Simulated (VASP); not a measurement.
# Ti4S in VASP: relaxation of the atoms with PBE

Aim: the relaxation of the atoms of Ti4S with PBE.

Program: VASP 6.6.1. These are calculated values, not measurements. Logs are shortened: lines on timing, memory, paths and dates and some standing lists are left out, and cuts for length are marked.

### Step 1. The cell of the first run

The cell holds a slab with vacuum, 5 atoms: a = 3.255 Å, b = 3.255 Å, c = 20.179 Å, α = 90.00°, β = 90.00°, γ = 90.00°.

### Step 2. Relaxation of the atoms, PBE

The input, INCAR:

```
ALGO     = Fast           # electronic algorithm
DIPOL    = 0.5 0.5 0.354
EDIFF    = 1E-6           # SCF threshold, eV
EDIFFG   = -0.025         # ionic threshold
ENCUT    = 520            # plane-wave cutoff, eV
GGA      = PE             # functional
IBRION   = 2              # ionic algorithm
IDIPOL   = 3            
ISIF     = 2              # what is computed and relaxed
ISMEAR   = 0              # smearing method
LASPH    = True           # aspherical terms in the spheres
LCHARG   = False          # write CHGCAR
LDIPOL   = True         
LREAL    = False          # projectors in reciprocal space
LWAVE    = False          # write WAVECAR
NELM     = 60             # most SCF steps
NSW      = 36             # ionic steps
PREC     = Accurate       # precision mode
SIGMA    = 0.1            # smearing width, eV
```

The input, KPOINTS:

```
k-points
0
Gamma
  8 8 1
```

The input, POSCAR:

```
Ti4S
1.0
    3.2553359259      0.0000000000      0.0000000000
    0.0000000000      3.2553359259      0.0000000000
    0.0000000000      0.0000000000     20.1793674375
Ti S
4 1
Selective dynamics
Direct
    0.5000000000      0.5000000000      0.1982222690  F F F
    0.0000000000      0.0000000000      0.2788822782  F F F
    0.5000000000      0.5000000000      0.3551865247  F F F
    0.0000000000      0.0000000000      0.4301109767  F F F
    0.0000000000      0.5000000000      0.5093998843  F F T
```

Potentials or basis: VASP PAW PBE potentials, release 64 (Ti_sv, S).

Run with:

```console
$ cat potpaw_PBE.64/Ti_sv/POTCAR potpaw_PBE.64/S/POTCAR > POTCAR
$ mpirun -np 1 vasp_std > vasp.out
```

OUTCAR:

```text
EDIFF = 1E-6
   EDIFFG = -0.025
   ENCUT = 520
   GGA = PE
   IBRION = 2
   ISIF = 2
   ISMEAR = 0
   LASPH = True
   LREAL = False
   NELM = 60
   NSW = 36
   PREC = Accurate

 ion  position               nearest neighbor table
   1  0.500  0.500  0.198-   2 2.82   2 2.82   2 2.82   2 2.82
   2  0.000  0.000  0.279-   3 2.77   3 2.77   3 2.77   3 2.77   1 2.82   1 2.82   1 2.82   1 2.82

   3  0.500  0.500  0.355-   4 2.75   4 2.75   4 2.75   4 2.75   2 2.77   2 2.77   2 2.77   2 2.77

   4  0.000  0.000  0.430-   5 2.28   5 2.28   3 2.75   3 2.75   3 2.75   3 2.75
   5  0.000  0.500  0.509-   4 2.28   4 2.28

  LATTYP: Found a simple tetragonal cell.
 ALAT       =     3.2553359259
 C/A-ratio  =     6.1988587036

  Lattice vectors:

 A1 = (   3.2553359259,   0.0000000000,   0.0000000000)
 A2 = (   0.0000000000,   3.2553359259,   0.0000000000)
 A3 = (   0.0000000000,   0.0000000000,  20.1793674375)

Analysis of symmetry for initial positions (statically):
=====================================================================
 Subroutine PRICEL returns:
 Original cell was already a primitive cell.

 Routine SETGRP: Setting up the symmetry group for a
 simple tetragonal supercell.

 Subroutine GETGRP returns: Found  4 space group operations
 (whereof  4 operations were pure point group operations)
 out of a pool of 16 trial point group operations.

The static configuration has the point symmetry C_2v.

Analysis of symmetry for dynamics (positions and initial velocities):
=====================================================================
 Subroutine PRICEL returns:
 Original cell was already a primitive cell.

 Routine SETGRP: Setting up the symmetry group for a
 simple tetragonal supercell.

 Subroutine GETGRP returns: Found  4 space group operations
 (whereof  4 operations were pure point group operations)
 out of a pool of 16 trial point group operations.

The dynamic configuration has the point symmetry C_2v.

Analysis of constrained symmetry for selective dynamics:
=====================================================================
 Subroutine PRICEL returns:
 Original cell was already a primitive cell.

 Routine SETGRP: Setting up the symmetry group for a
 simple tetragonal supercell.

 Subroutine GETGRP returns: Found  4 space group operations
 (whereof  4 operations were pure point group operations)
 out of a pool of 16 trial point group operations.

The constrained configuration has the point symmetry C_2v.

 Subroutine INISYM returns: Found  4 space group operations
 (whereof  4 operations are pure point group operations),
 and found     1 'primitive' translations

----------------------------------------------------------------------------------------

                                     Primitive cell

  volume of cell :     213.8450

  direct lattice vectors                    reciprocal lattice vectors
     3.255335926  0.000000000  0.000000000     0.307187959  0.000000000  0.000000000
     0.000000000  3.255335926  0.000000000     0.000000000  0.307187959  0.000000000
     0.000000000  0.000000000 20.179367438     0.000000000  0.000000000  0.049555567

  length of vectors
     3.255335926  3.255335926 20.179367438     0.307187959  0.307187959  0.049555567

  position of ions in fractional coordinates (direct lattice)
     0.500000000  0.500000000  0.198222269
     0.000000000  0.000000000  0.278882278
     0.500000000  0.500000000  0.355186525
     0.000000000  0.000000000  0.430110977
     0.000000000  0.500000000  0.509399884

  ion indices of the primitive-cell ions
   primitive index   ion index
                 1           1
                 2           2
                 3           3
                 4           4
                 5           5

----------------------------------------------------------------------------------------

 KPOINTS: k-points

Automatic generation of k-mesh.
 Grid dimensions read from file:
 generate k-points for:    8    8    1

 Generating k-lattice:

  Cartesian coordinates                     Fractional coordinates (reciprocal lattice)
     0.038398495  0.000000000  0.000000000     0.125000000  0.000000000  0.000000000
     0.000000000  0.038398495  0.000000000     0.000000000  0.125000000  0.000000000
     0.000000000  0.000000000  0.049555567     0.000000000  0.000000000  1.000000000

  Length of vectors
     0.038398495  0.038398495  0.049555567

  Shift w.r.t. Gamma in fractional coordinates (k-lattice)
     0.000000000  0.000000000  0.000000000

 Subroutine IBZKPT returns following result:
 ===========================================

 Found     25 irreducible k-points:

 Following reciprocal coordinates:
            Coordinates               Weight
  0.000000  0.000000  0.000000      1.000000
  0.125000  0.000000  0.000000      2.000000
  0.000000  0.125000  0.000000      2.000000
  0.250000  0.000000  0.000000      2.000000
  0.000000  0.250000  0.000000      2.000000
  0.375000  0.000000  0.000000      2.000000
[... 16 lines left out ...]
  0.500000  0.375000  0.000000      2.000000
 -0.375000  0.500000  0.000000      2.000000
   k-points           NKPTS =     25   k-points in BZ     NKDIM =     25   number of bands    NBANDS=     32
   number of dos      NEDOS =    301   number of ions     NIONS =      5
   total plane-waves  NPLWV =  86400
   dimension x,y,z NGX =    24 NGY =   24 NGZ =  150
   dimension x,y,z NGXF=    48 NGYF=   48 NGZF=  300
   ions per type =               4   1
   NGX,Y,Z   is equivalent  to a cutoff of  12.26, 12.26, 12.36 a.u.
   NGXF,Y,Z  is equivalent  to a cutoff of  24.51, 24.51, 24.72 a.u.
 SYSTEM =  unknown system
   PREC   = accura    normal or accurate (medium, high low for compatibility)
   ISTART =      0    job   : 0-new  1-cont  2-samecut
   ICHARG =      2    charge: 1-file 2-atom 10-const
   ISPIN  =      1    spin polarized calculation?
   LNONCOLLINEAR =      F non collinear calculations
   LSORBIT =      F    spin-orbit coupling
   LASPH  =      T    aspherical Exc in radial PAW
   ENCUT  =  520.0 eV  38.22 Ry    6.18 a.u.   6.05  6.05 37.52*2*pi/ulx,y,z
   NELM   =     60;   NELMIN=  2; NELMDL= -5     # of ELM steps
   EDIFF  = 0.1E-05   stopping-criterion for ELM
   LREAL  =      F    real-space projection
   EDIFFG = -.3E-01   stopping-criterion for IOM
   NSW    =     36    number of steps for IOM
   IBRION =      2    ionic relax: 0-MD 1-quasi-New 2-CG
   NFREE  =      1    steps in history (QN), initial steepest desc. (CG)
   ISIF   =      2    stress and relaxation
   ISYM   =      2    0-nonsym 1-usesym 2-fastsym
   POTIM  = 0.5000    time-step for ionic-motion
   TEBEG  =    0.0;   TEEND  =   0.0 temperature during run
   PSTRESS=    0.0 pullay stress
   NELECT =      54.0000    total number of electrons
   NUPDOWN=      -1.0000    fix difference up-down
   EMIN   =  10.00;   EMAX   =-10.00  energy-range for DOS
   EFERMI =   0.00;   METHOD = LEGACY
   ISMEAR =     0;   SIGMA  =   0.10  broadening in eV -4-tet -1-fermi 0-gaus
   EFERMI_NEDOS =   21; number of points for ismear=-14 and -15
   IALGO  =     68    algorithm
   IMIX   =      4    mixing-type and parameters
     AMIX     =   0.40;   BMIX     =  1.00
     AMIX_MAG =   1.60;   BMIX_MAG =  1.00
  volume/ion in A,a.u.               =      42.77       288.62
  Fermi-wavevector in a.u.,A,eV,Ry     =   1.034760  1.955413 14.568147  1.070729
  Thomas-Fermi vector in A             =   2.169071
   LORBIT       =      0    0 simple, 1 ext, 2 COOP (PROOUT), +10 PAW based schemes
   GGA     = PE    functional components
   LHFCALC =     F    Hartree Fock is set to
   AEXX    =    0.0000 exact exchange contribution
   IVDW    =     0    specifies the selected vdW correction
   LEPSILON=     F    determine dielectric tensor
   LRPA    =     F    only Hartree local field effects (RPA)
 conjugate gradient relaxation of ions
 non-spin polarized calculation
 RMM-DIIS sequential band-by-band and
 Gauss-broadening in eV      SIGMA  =   0.10
  energy-cutoff  :      520.00
  volume of cell :      213.85
 maximum number of plane-waves:      5808
   NGX = 13   NGY = 13   NGZ = 75

 dipolmoment           0.000000      0.000000     -0.200278 electrons x Angstroem

--------------------------------------- Ionic step        1  -------------------------------------------

 number of electron      54.0000020 magnetization

 Free energy of the ion-electron system (eV)
  ---------------------------------------------------
  ext. energy  EPLUGINS =         0.00000000
  ---------------------------------------------------
  free energy    TOTEN  =       -34.79521999 eV

  energy without entropy =      -34.75649325  energy(sigma->0) =      -34.77585662

------------------------ aborting loop EDIFF was not reached (unconverged)  ----------------------------

  FORCE on cell =-STRESS in cart. coord.  units (eV):
  Direction    XX          YY          ZZ          XY          YZ          ZX
  --------------------------------------------------------------------------------------
  -------------------------------------------------------------------------------------
  Total        0.9346200      1.1536699     -0.4156116      0.0000000      0.0000000      0.0000000
  in kB        7.0023928      8.6435664     -3.1138598      0.0000000      0.0000000      0.0000000
  external PRESSURE =       4.1773664 kB  Pullay stress =       0.0000000 kB
[... 104 lines left out ...]
--------------------------------------- Ionic step        4  -------------------------------------------

 number of electron      54.0000020 magnetization

 dipolmoment           0.000000      0.000000      0.124624 electrons x Angstroem

 Free energy of the ion-electron system (eV)
  ---------------------------------------------------
  ext. energy  EPLUGINS =         0.00000000
  ---------------------------------------------------
  free energy    TOTEN  =       -34.80845625 eV

  energy without entropy =      -34.76864675  energy(sigma->0) =      -34.78855150

 E-fermi :   0.6541     XC(G=0):  -5.3908

 val. band max:        0.6497715095   @ k =   0.3750   0.0000   0.0000
 cond. band min:       0.6574118504   @ k =   0.3750   0.2500   0.0000
 fundamental gap:      0.0076403409
 Fermi energy:         0.6540900470

 k-point     1 :       0.0000    0.0000    0.0000
  band No.  band energies     occupation
      1     -56.4162      2.00000
      2     -55.9825      2.00000
      3     -55.7130      2.00000
      4     -55.5694      2.00000
      5     -32.7697      2.00000
      6     -32.5789      2.00000
[... 829 lines left out ...]
     31       1.7651      0.00000
     32       1.9671      0.00000

 [... further k-points ...]

------------------------ aborting loop because EDIFF is reached ----------------------------------------

 vacuum level on the upper side and lower side of the slab       (xc-potential included)         1.027        -1.046

  FORCE on cell =-STRESS in cart. coord.  units (eV):
  Direction    XX          YY          ZZ          XY          YZ          ZX
  --------------------------------------------------------------------------------------
  -------------------------------------------------------------------------------------
  Total        1.0077379      2.0678729      0.4918021      0.0000000      0.0000000      0.0000000
  in kB        7.5502098     15.4929903      3.6846970      0.0000000      0.0000000      0.0000000
  external PRESSURE =       8.9092990 kB  Pullay stress =       0.0000000 kB
[... 20 lines left out ...]
  FREE ENERGIE OF THE ION-ELECTRON SYSTEM (eV)
  ---------------------------------------------------
  free  energy   TOTEN  =       -34.8084562509 eV

  energy  without entropy=      -34.7686467503  energy(sigma->0) =      -34.78855150

 reached required accuracy - stopping structural energy minimisation

 vacuum level on the upper side and lower side of the slab         5.980         3.851
```

Run time: 23 min. Hardware: 1 thread of Oxide Virtual Turin-like, shared host; peak memory 0.34 GiB.

What came out:

```yaml
Free_energy: -34.8085 eV
Energy_gained_by_relaxing: 2.6 meV/atom
Ionic_steps: 4
Band_gap_on_the_k_mesh: zero (bands 27 and 28 overlap by 0.58 eV)
```

Step by step:
| step | energy change (eV) | largest force on free atoms (eV/Å) | pressure (GPa) |
| --- | --- | --- | --- |
| 1 | 0.0000 | 0.5362 | 0.42 |
| 2 | -0.0104 | 0.2538 | 0.67 |
| 3 | -0.0132 | 0.0407 | 0.85 |
| 4 | -0.0132 | 0.0006 | 0.89 |

Final structure:
```cif
data_structure
_symmetry_space_group_name_H-M 'P 1'
_symmetry_Int_Tables_number 1
_cell_length_a 3.2553
_cell_length_b 3.2553
_cell_length_c 20.1794
_cell_angle_alpha 90.000
_cell_angle_beta 90.000
_cell_angle_gamma 90.000
_cell_volume 213.85
loop_
_atom_site_label
_atom_site_type_symbol
_atom_site_fract_x
_atom_site_fract_y
_atom_site_fract_z
_atom_site_occupancy
Ti1 Ti 0.50000 0.50000 0.19822 1
Ti2 Ti 0.00000 0.00000 0.27888 1
Ti3 Ti 0.50000 0.50000 0.35519 1
Ti4 Ti 0.00000 0.00000 0.43011 1
S1 S 0.00000 0.50000 0.50702 1
```
